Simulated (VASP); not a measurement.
Set up this calculation in VASP 6.6.1, as the native input.

| Quantity | Value |
| --- | --- |
| Task | single point |
| Functional | PBE |
| Potentials or basis | VASP PAW PBE potentials, release 64 (Ga_d, Sn_d, Se) |
| Cutoff | 500 eV |
| k mesh | 4 × 4 × 2 |
| Occupations | gaussian, width 0.15 eV |
| Spin | no spin polarisation |
| Dipole correction | no |
| Further INCAR settings | ALGO = Normal; EDIFF = 1e-06; NBANDS = 31 |

The structure of Ga2SnSe lies in POSCAR:

```
Ga2SnSe
1.0
    3.0083439900      0.0000000023      0.0000000000
   -1.5041719970      2.6053023175      0.0000000000
    0.0000000000      0.0000000000     11.7356040973
Ga Sn Se
2 1 1
Direct
    0.0000000000      0.0000000000      0.2584092518
    0.0000000000      0.0000000000      0.7415907482
    0.0000000000      0.0000000000      0.0000000000
    0.0000000000      0.0000000000      0.5000000000
```

The cell was generated, and may not be a known phase.

The input as run:

INCAR

```
  PREC = Accurate
  ENCUT = 500
  EDIFF = 1E-6
  ISMEAR = 0
  SIGMA = 0.15
  LREAL = False
  LASPH = True
  NELM = 120
  ALGO = Normal
  ISIF = 2
  LWAVE = False
  LCHARG = False
  GGA = PE
  NBANDS = 31
  GGA_COMPAT = False
```

KPOINTS

```
regular mesh
0
Gamma
  4 4 2
```

Potentials or basis: VASP PAW PBE potentials, release 64 (Ga_d, Sn_d, Se).

The run is started by

```bash
$ cat potpaw_PBE.64/Ga_d/POTCAR potpaw_PBE.64/Sn_d/POTCAR potpaw_PBE.64/Se/POTCAR > POTCAR
$ mpirun -np 1 vasp_std > vasp.out
```

Results of the run:

```
Pressure               : 0.0 GPa
Band gap on the k mesh : zero (bands 23 and 24 overlap by 4.29 eV)
```

Caveat: the k points lie up to 0.60 Å⁻¹ apart, too coarse for converged energies and pressures of a metal; spin-orbit coupling is left out, which moves the levels of the heavy elements.

Run time: 28 s on 1 thread of Intel Xeon 8481C (shared host), peak memory 0.23 GiB.
